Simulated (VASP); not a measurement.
# SiGe3 (P1) in VASP: further runs

Runs on SiGe3. Level: r2SCAN. Tasks: single point.

Everything below comes from runs of VASP 6.6.1. Logs are shortened: lines on timing, memory, paths and dates and some standing lists are left out, and cuts for length are marked.

## 1. The cell of the first run

The typed cell holds 4 atoms: a = 6.861 Å, b = 6.861 Å, c = 6.861 Å, α = 33.62°, β = 33.62°, γ = 33.62°.

## 2. Single point, r2SCAN

Contents of POSCAR:

```
SiGe3
1.0
    1.9838896615      1.1453992301      6.4671925875
   -1.9838896615      1.1453992301      6.4671925875
    0.0000000000     -2.2907984603      6.4671925875
Si Ge
1 3
Direct
    0.9814398800      0.0010678171      0.0207628740
    0.4983960125      0.5312405810      0.4582965196
    0.3630933586      0.3772745909      0.3860653369
    0.8956348346      0.8410193980      0.8975570993
```

Contents of INCAR.step1:

```
SYSTEM = SiGe3
PREC = Accurate
ENCUT = 520
ISMEAR = -1
SIGMA = 0.146
LREAL = .FALSE.
LASPH = .TRUE.
NELM = 100
NBANDS = 31
GGA = PE
ALGO = Normal
EDIFF = 1E-4
LWAVE = .TRUE.
LCHARG = .FALSE.
```

Contents of INCAR.step2:

```
SYSTEM = SiGe3
PREC = Accurate
ENCUT = 520
EDIFF = 1E-7
ISMEAR = -1
SIGMA = 0.146
LREAL = .FALSE.
LASPH = .TRUE.
NELM = 100
ALGO = Normal
ISIF = 2
LWAVE = .FALSE.
LCHARG = .FALSE.
METAGGA = R2SCAN
LMIXTAU = .TRUE.
NBANDS = 31
ISTART = 1
```

Contents of KPOINTS:

```
Automatic mesh
0
G
  4 4 4
  0 0 0
```

Potentials or basis: VASP PAW PBE potentials, release 64 (Si, Ge_d).

Run with:

```sh
cat potpaw_PBE.64/Si/POTCAR potpaw_PBE.64/Ge_d/POTCAR > POTCAR
cp INCAR.step1 INCAR
mpirun -np 1 vasp_std > vasp.out
cp INCAR.step2 INCAR
mpirun -np 1 vasp_std > vasp.out
```

OUTCAR:

```text
SYSTEM = SiGe3
   PREC = Accurate
   ENCUT = 520
   EDIFF = 1E-7
   ISMEAR = -1
   LREAL = .FALSE.
   LASPH = .TRUE.
   NELM = 100
   ISIF = 2
   METAGGA = R2SCAN
   ISTART = 1

 ion  position               nearest neighbor table
   1  0.981  0.001  0.021-   4 2.39   3 2.40   3 2.42   3 2.45
   2  0.498  0.531  0.458-   4 2.30   3 2.34   4 2.44   4 2.71
   3  0.363  0.377  0.386-   2 2.34   1 2.40   1 2.42   1 2.45
   4  0.896  0.841  0.898-   2 2.30   1 2.39   2 2.44   2 2.71

  LATTYP: Found a trigonal (rhomboedric) cell.
 ALAT       =     6.8609283300
 COS(alpha) =     0.8327757492

  Lattice vectors:

 A1 = (   1.9838896615,   1.1453992301,   6.4671925875)
 A2 = (  -1.9838896615,   1.1453992301,   6.4671925875)
 A3 = (   0.0000000000,  -2.2907984603,   6.4671925875)

Analysis of symmetry for initial positions (statically):
=====================================================================
 Subroutine PRICEL returns:
 Original cell was already a primitive cell.

 Routine SETGRP: Setting up the symmetry group for a
 trigonal (rhombohedral) supercell.

 Subroutine GETGRP returns: Found  1 space group operations
 (whereof  1 operations were pure point group operations)
 out of a pool of 12 trial point group operations.

The static configuration has the point symmetry C_1 .

Analysis of symmetry for dynamics (positions and initial velocities):
=====================================================================
 Subroutine PRICEL returns:
 Original cell was already a primitive cell.

 Routine SETGRP: Setting up the symmetry group for a
 trigonal (rhombohedral) supercell.

 Subroutine GETGRP returns: Found  1 space group operations
 (whereof  1 operations were pure point group operations)
 out of a pool of 12 trial point group operations.

The dynamic configuration has the point symmetry C_1 .

 Subroutine INISYM returns: Found  1 space group operations
 (whereof  1 operations are pure point group operations),
 and found     1 'primitive' translations

----------------------------------------------------------------------------------------

                                     Primitive cell

  volume of cell :      88.1742

  direct lattice vectors                    reciprocal lattice vectors
     1.983889661  1.145399230  6.467192587     0.252030145  0.145509672  0.051542200
    -1.983889661  1.145399230  6.467192587    -0.252030145  0.145509672  0.051542200
     0.000000000 -2.290798460  6.467192587     0.000000000 -0.291019345  0.051542200

  length of vectors
     6.860928330  6.860928330  6.860928330     0.295548401  0.295548401  0.295548401

  position of ions in fractional coordinates (direct lattice)
     0.981439880  0.001067817  0.020762874
     0.498396013  0.531240581  0.458296520
     0.363093359  0.377274591  0.386065337
     0.895634835  0.841019398  0.897557099

  ion indices of the primitive-cell ions
   primitive index   ion index
                 1           1
                 2           2
                 3           3
                 4           4

----------------------------------------------------------------------------------------

 KPOINTS: Automatic mesh

Automatic generation of k-mesh.
 Grid dimensions read from file:
 generate k-points for:    4    4    4

 Generating k-lattice:

  Cartesian coordinates                     Fractional coordinates (reciprocal lattice)
     0.063007536  0.036377418  0.012885550     0.250000000  0.000000000  0.000000000
    -0.063007536  0.036377418  0.012885550     0.000000000  0.250000000  0.000000000
     0.000000000 -0.072754836  0.012885550     0.000000000  0.000000000  0.250000000

  Length of vectors
     0.073887100  0.073887100  0.073887100

  Shift w.r.t. Gamma in fractional coordinates (k-lattice)
     0.000000000  0.000000000  0.000000000

 Subroutine IBZKPT returns following result:
 ===========================================

 Found     36 irreducible k-points:

 Following reciprocal coordinates:
            Coordinates               Weight
  0.000000  0.000000  0.000000      1.000000
  0.250000  0.000000 -0.000000      2.000000
  0.000000  0.250000 -0.000000      2.000000
  0.000000  0.000000  0.250000      2.000000
  0.500000  0.000000 -0.000000      1.000000
  0.000000  0.500000 -0.000000      1.000000
[... 16 lines left out ...]
  0.250000  0.250000  0.250000      2.000000
  0.500000  0.250000  0.250000      2.000000
 [... further k-points ...]
   k-points           NKPTS =     36   k-points in BZ     NKDIM =     36   number of bands    NBANDS=     31
   number of dos      NEDOS =    301   number of ions     NIONS =      4
   total plane-waves  NPLWV = 157464
   dimension x,y,z NGX =    54 NGY =   54 NGZ =   54
   dimension x,y,z NGXF=   108 NGYF=  108 NGZF=  108
   ions per type =               1   3
   NGX,Y,Z   is equivalent  to a cutoff of  13.08, 13.08, 13.08 a.u.
   NGXF,Y,Z  is equivalent  to a cutoff of  26.17, 26.17, 26.17 a.u.
 SYSTEM =  SiGe3
   PREC   = accura    normal or accurate (medium, high low for compatibility)
   ISTART =      1    job   : 0-new  1-cont  2-samecut
   ICHARG =      0    charge: 1-file 2-atom 10-const
   ISPIN  =      1    spin polarized calculation?
   LNONCOLLINEAR =      F non collinear calculations
   LSORBIT =      F    spin-orbit coupling
   LASPH  =      T    aspherical Exc in radial PAW
   ENCUT  =  520.0 eV  38.22 Ry    6.18 a.u.  12.76 12.76 12.76*2*pi/ulx,y,z
   NELM   =    100;   NELMIN=  2; NELMDL=  0     # of ELM steps
   EDIFF  = 0.1E-06   stopping-criterion for ELM
   LREAL  =      F    real-space projection
   EDIFFG = 0.1E-05   stopping-criterion for IOM
   NSW    =      0    number of steps for IOM
   IBRION =     -1    ionic relax: 0-MD 1-quasi-New 2-CG
   NFREE  =      0    steps in history (QN), initial steepest desc. (CG)
   ISIF   =      2    stress and relaxation
   ISYM   =      2    0-nonsym 1-usesym 2-fastsym
   POTIM  = 0.5000    time-step for ionic-motion
   TEBEG  =    0.0;   TEEND  =   0.0 temperature during run
   PSTRESS=    0.0 pullay stress
   NELECT =      46.0000    total number of electrons
   NUPDOWN=      -1.0000    fix difference up-down
   EMIN   =  10.00;   EMAX   =-10.00  energy-range for DOS
   EFERMI =   0.00;   METHOD = LEGACY
   ISMEAR =    -1;   SIGMA  =   0.15  broadening in eV -4-tet -1-fermi 0-gaus
   EFERMI_NEDOS =   21; number of points for ismear=-14 and -15
   IALGO  =     38    algorithm
   IMIX   =      4    mixing-type and parameters
     AMIX     =   0.40;   BMIX     =  1.00
     AMIX_MAG =   1.60;   BMIX_MAG =  1.00
  volume/ion in A,a.u.               =      22.04       148.76
  Fermi-wavevector in a.u.,A,eV,Ry     =   1.317893  2.490457 23.631185  1.736843
  Thomas-Fermi vector in A             =   2.447902
   LORBIT       =      0    0 simple, 1 ext, 2 COOP (PROOUT), +10 PAW based schemes
   METAGGA = R2SCAN    functional components
   LHFCALC =     F    Hartree Fock is set to
   AEXX    =    0.0000 exact exchange contribution
   IVDW    =     0    specifies the selected vdW correction
   LEPSILON=     F    determine dielectric tensor
   LRPA    =     F    only Hartree local field effects (RPA)
 non-spin polarized calculation
  energy-cutoff  :      520.00
  volume of cell :       88.17
 maximum number of plane-waves:      2425
 NGX is ok and might be reduce to    54
   NGX = 25   NGY = 25   NGZ = 25

 number of electron      46.0000004 magnetization

 Free energy of the ion-electron system (eV)
  ---------------------------------------------------
  ext. energy  EPLUGINS =         0.00000000
  ---------------------------------------------------
  free energy    TOTEN  =       -49.73668524 eV

  energy without entropy =      -49.69864451  energy(sigma->0) =      -49.71766488

 E-fermi :   5.5344     XC(G=0): -10.5876

 val. band max:        5.3851144192   @ k =   0.5000   0.0000   0.5000
 cond. band min:       5.6115246259   @ k =   0.2500   0.2500   0.2500
 fundamental gap:      0.2264102067
 Fermi energy:         5.5343972586

 k-point     1 :       0.0000    0.0000    0.0000
  band No.  band energies     occupation
      1     -20.4436      2.00000
      2     -20.4279      2.00000
      3     -20.3481      2.00000
      4     -20.3095      2.00000
      5     -20.3040      2.00000
      6     -20.2491      2.00000
[... 23 lines left out ...]
     30       9.7108      0.00000
     31      12.3192      0.00000

 k-point     2 :       0.2500    0.0000   -0.0000
  band No.  band energies     occupation
      1     -20.4556      2.00000
      2     -20.4285      2.00000
      3     -20.3462      2.00000
      4     -20.3076      2.00000
      5     -20.2944      2.00000
      6     -20.2484      2.00000
[... 23 lines left out ...]
     30      10.9622      0.00000
     31      12.0608      0.00000

 k-point     3 :       0.0000    0.2500   -0.0000
  band No.  band energies     occupation
      1     -20.4455      2.00000
      2     -20.4244      2.00000
      3     -20.3390      2.00000
      4     -20.2993      2.00000
      5     -20.2934      2.00000
      6     -20.2481      2.00000
[... 23 lines left out ...]
     30      11.3615      0.00000
     31      12.1983      0.00000

 k-point     4 :       0.0000    0.0000    0.2500
  band No.  band energies     occupation
      1     -20.4575      2.00000
      2     -20.4195      2.00000
      3     -20.3552      2.00000
      4     -20.3052      2.00000
      5     -20.2992      2.00000
      6     -20.2433      2.00000
[... 23 lines left out ...]
     30      10.8652      0.00000
     31      12.1750      0.00000

 k-point     5 :       0.5000    0.0000   -0.0000
  band No.  band energies     occupation
      1     -20.4569      2.00000
      2     -20.4328      2.00000
      3     -20.3415      2.00000
      4     -20.3174      2.00000
      5     -20.2875      2.00000
      6     -20.2498      2.00000
[... 23 lines left out ...]
     30      11.4370      0.00000
     31      11.7361      0.00000
[... 542 lines left out ...]
     30      14.9420      0.00000
     31      15.2317      0.00000

 k-point    22 :       0.0000    0.5000    0.5000
  band No.  band energies     occupation
      1     -20.4558      2.00000
      2     -20.4328      2.00000
      3     -20.3426      2.00000
      4     -20.3186      2.00000
      5     -20.2890      2.00000
      6     -20.2473      2.00000
[... 23 lines left out ...]
     30      15.0899      0.00000
     31      15.2237      0.00000

 k-point    23 :       0.2500    0.2500    0.2500
  band No.  band energies     occupation
      1     -20.4435      2.00000
      2     -20.4284      2.00000
      3     -20.3489      2.00000
      4     -20.3088      2.00000
      5     -20.3031      2.00000
      6     -20.2494      2.00000
[... 23 lines left out ...]
     30       9.8815      0.00000
     31      12.8220      0.00000

 k-point    24 :       0.5000    0.2500    0.2500
  band No.  band energies     occupation
      1     -20.4553      2.00000
      2     -20.4290      2.00000
      3     -20.3470      2.00000
      4     -20.3069      2.00000
      5     -20.2937      2.00000
      6     -20.2484      2.00000
[... 23 lines left out ...]
     30      11.2316      0.00000
     31      11.4175      0.00000

 [... further k-points ...]
[... 5 lines left out ...]
  --------------------------------------------------------------------------------------
  -------------------------------------------------------------------------------------
  Total       -0.9034082      1.4167432      1.6735007      0.9812523      1.0688090     -0.3749499
  in kB      -16.4154635     25.7430662     30.4085026     17.8299384     19.4208951     -6.8130628
  external PRESSURE =      13.2453684 kB  Pullay stress =       0.0000000 kB

 VOLUME and BASIS-vectors are now :
 -----------------------------------------------------------------------------
  energy-cutoff  :      520.00
  volume of cell :       88.17
      direct lattice vectors                 reciprocal lattice vectors
     1.983889661  1.145399230  6.467192587     0.252030145  0.145509672  0.051542200
    -1.983889661  1.145399230  6.467192587    -0.252030145  0.145509672  0.051542200
     0.000000000 -2.290798460  6.467192587     0.000000000 -0.291019345  0.051542200

 POSITION                                       TOTAL-FORCE (eV/Angst)
 -----------------------------------------------------------------------------------
      1.94495      1.07780      6.48834         0.182663      0.338361      0.031769
     -0.06516      0.12948      9.62275         0.889351     -1.921346      1.106334
     -0.02813     -0.03638      7.28486        -0.112941     -0.314369     -1.057808
      0.10835     -0.06696     17.03595        -0.959072      1.897354     -0.080295
 -----------------------------------------------------------------------------------
    total drift:                               -0.000547     -0.000134      0.012543

  FREE ENERGIE OF THE ION-ELECTRON SYSTEM (eV)
  ---------------------------------------------------
  free  energy   TOTEN  =       -49.7366852431 eV

  energy  without entropy=      -49.6986445087  energy(sigma->0) =      -49.71766488
```

Wall time 11 min (1 thread of Intel Xeon 6975P-C (Granite Rapids), shared host); peak memory 0.45 GiB.

What came out:

| Item | Value |
| --- | --- |
| Free energy | -49.7367 eV |
| Pressure | 1.3 GPa |
| Largest force | 2.389 eV/Å |
| Band gap on the k mesh | zero (band 23 reaches 5.78 eV, above the bottom of band 24 at 5.39 eV) |

Forces in eV/Å, atoms in the order of the input:
```
Si   0.183  0.338  0.032
Ge   0.889 -1.921  1.106
Ge  -0.113 -0.314 -1.058
Ge  -0.959  1.897 -0.080
```

Levels at points of the mesh, in eV from the Fermi level:
| k point | band 19 | band 20 | band 21 | band 22 | band 23 | band 24 | band 25 | band 26 | band 27 | band 28 |
| --- | --- | --- | --- | --- | --- | --- | --- | --- | --- | --- |
| (0.00, 0.00, 0.00) | -2.30 | -1.89 | -1.00 | -0.72 | 0.25 | 0.57 | 0.72 | 1.56 | 2.04 | 2.57 |
| (0.50, 0.00, 0.00) | -7.79 | -4.61 | -4.50 | -3.15 | -2.39 | 0.98 | 1.37 | 3.84 | 4.29 | 5.13 |
| (0.00, 0.50, 0.00) | -6.94 | -4.79 | -4.29 | -3.19 | -2.97 | 0.92 | 1.00 | 4.08 | 4.26 | 5.11 |
| (0.00, 0.00, 0.50) | -7.53 | -4.72 | -4.31 | -3.23 | -2.40 | 0.89 | 1.79 | 3.86 | 4.03 | 5.03 |
| (0.50, 0.50, 0.00) | -8.29 | -3.91 | -3.65 | -2.31 | -1.48 | 0.09 | 0.41 | 0.65 | 2.88 | 4.05 |
| (0.50, 0.00, 0.50) | -7.55 | -3.82 | -3.56 | -2.24 | -1.93 | -0.15 | 0.31 | 0.64 | 3.04 | 3.34 |
| (0.00, 0.50, 0.50) | -8.26 | -3.82 | -3.61 | -2.36 | -1.37 | 0.19 | 0.26 | 0.47 | 2.82 | 3.99 |
| (0.50, 0.50, 0.50) | -5.24 | -1.89 | -1.76 | -1.55 | -0.22 | 0.71 | 1.02 | 2.58 | 2.90 | 3.25 |

Caveat: the k points lie up to 0.46 Å⁻¹ apart; the PAW data sets were made with another functional, which shifts forces and pressure a little.

## 3. Single point, r2SCAN

Contents of POSCAR:

```
SiGe3
1.0
    1.9838896615      1.1453992301      6.4671925875
   -1.9838896615      1.1453992301      6.4671925875
    0.0000000000     -2.2907984603      6.4671925875
Si Ge
1 3
Direct
    0.9708739612      0.0352579156     -0.0055462421
    0.4942250642      0.5112386112      0.4869294873
    0.3554350083      0.3618658095      0.4024181177
    0.9115500720      0.8632091779      0.8627445463
```

INCAR.step1 is that of step 2.

Edit INCAR.step2 of step 2 so:

```diff
@@ -3,3 +3,3 @@
 ENCUT = 520
-EDIFF = 1E-7
+EDIFF = 1E-6
 ISMEAR = -1
```

Contents of KPOINTS:

```
regular mesh
0
G
  4 4 4
  0 0 0
```

Potentials or basis: VASP PAW PBE potentials, release 64 (Si, Ge_d).

Run with:

```sh
cat potpaw_PBE.64/Si/POTCAR potpaw_PBE.64/Ge_d/POTCAR > POTCAR
cp INCAR.step1 INCAR
mpirun -np 1 vasp_std > vasp.out
cp INCAR.step2 INCAR
mpirun -np 1 vasp_std > vasp.out
```

Run time: 11 min. Hardware: 1 thread of Intel Xeon 6975P-C (Granite Rapids), shared host; peak memory 0.44 GiB.

It converged, with:

```
Free energy            : -49.8388 eV
Pressure               : 0.8 GPa
Largest force          : 1.717 eV/Å
Band gap on the k mesh : zero (band 23 reaches 5.75 eV, above the bottom of band 24 at 5.38 eV)
```

Forces in eV/Å, atoms in the order of the input:
```
Si   1.076 -1.338 -0.014
Ge   1.263  0.338  0.759
Ge  -0.987  1.401 -0.056
Ge  -1.353 -0.401 -0.689
```

Stress tensor (GPa, compression positive):
```
-0.67  2.81 -1.92
 2.81  1.83  0.75
-1.92  0.75  1.35
```

Levels at points of the mesh, in eV from the Fermi level:
| k point | band 20 | band 21 | band 22 | band 23 | band 24 | band 25 | band 26 | band 27 |
| --- | --- | --- | --- | --- | --- | --- | --- | --- |
| (0.00, 0.00, 0.00) | -1.46 | -0.85 | -0.53 | 0.35 | 0.45 | 0.84 | 1.66 | 2.43 |
| (0.50, 0.00, 0.00) | -4.44 | -4.25 | -2.93 | -2.40 | 1.00 | 1.95 | 3.93 | 4.30 |
| (0.00, 0.50, 0.00) | -4.43 | -4.31 | -3.36 | -2.64 | 0.65 | 1.42 | 4.47 | 4.52 |
| (0.00, 0.00, 0.50) | -4.52 | -4.20 | -2.88 | -2.48 | 1.20 | 1.60 | 3.97 | 4.26 |
| (0.50, 0.50, 0.00) | -3.66 | -3.45 | -2.24 | -1.35 | 0.13 | 0.57 | 0.79 | 2.95 |
| (0.50, 0.00, 0.50) | -3.79 | -3.40 | -2.00 | -1.80 | -0.02 | 0.26 | 0.81 | 3.20 |
| (0.00, 0.50, 0.50) | -3.74 | -3.47 | -2.12 | -1.36 | 0.17 | 0.59 | 0.72 | 3.10 |
| (0.50, 0.50, 0.50) | -2.14 | -1.31 | -1.00 | -0.55 | 0.73 | 1.20 | 2.54 | 3.22 |

Caveat: the k points lie up to 0.46 Å⁻¹ apart; the PAW data sets were made with another functional, which shifts forces and pressure a little.
